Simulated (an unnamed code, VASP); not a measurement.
One calculation of Ga2SnO2, two programs

```
CELL_PARAMETERS angstrom
-1.78577 1.78577 6.55927
1.78577 -1.78577 6.55927
1.78577 1.78577 -6.55927
ATOMIC_POSITIONS crystal
Ga 0.32225 0.32225 0.00000
Ga 0.67775 0.67775 0.00000
Sn 0.00000 0.00000 0.00000
O 0.75000 0.25000 0.50000
O 0.25000 0.75000 0.50000
```

Alike in both runs: functional PBE; k mesh 12 × 12 × 12; occupations gaussian, width 0.1 eV; no spin polarisation.

The unnamed code relaxed the structure, and its values are those at the end. VASP's run is a single point on that final structure, the one shown.

|  | VASP | unnamed code |
| --- | --- | --- |
| version | VASP 6.6.1 | unnamed code |
| potentials or method | VASP PAW PBE potentials, release 64 (Ga_d, Sn_d, O) | scalar-relativistic, plane waves, PAW |
| plane-wave cutoff (eV) | 520 | 420 |
| valence electrons in the cell | 52 | 52 |

VASP gave:

* gap on the k mesh at the Fermi level (eV): none
* pressure (GPa): 0.4
* rms of the force components (eV/Å): 0.031

Q: What did the unnamed code give for the same quantities?

A: gap on the k mesh at the Fermi level (eV): none; pressure (GPa): 0.0; rms of the force components (eV/Å): 0.000.

A gap of «none» marks a metal or a gap that the smearing closes.

How long it took:

|  | unnamed code | VASP |
| --- | --- | --- |
| wall time | 192 s | not given |
| run on | 1 thread | 1 core |
| processor | Intel Xeon Platinum 8259CL (Skylake/Cascade Lake) | AMD EPYC 9755 |
| launch command | `dft run input.yaml --threads 1 --pin off --max-ram 2560MiB --backend cpu --events-out ev --progress --plain --runs-dir out` | `mpirun -np 1 vasp_std > vasp.out` |

Each time is that of a single run on a shared host, so it is rough. The unnamed code's time covers its whole relaxation, of 7 steps. The unnamed code was a development build. These times show the scale of the cost.
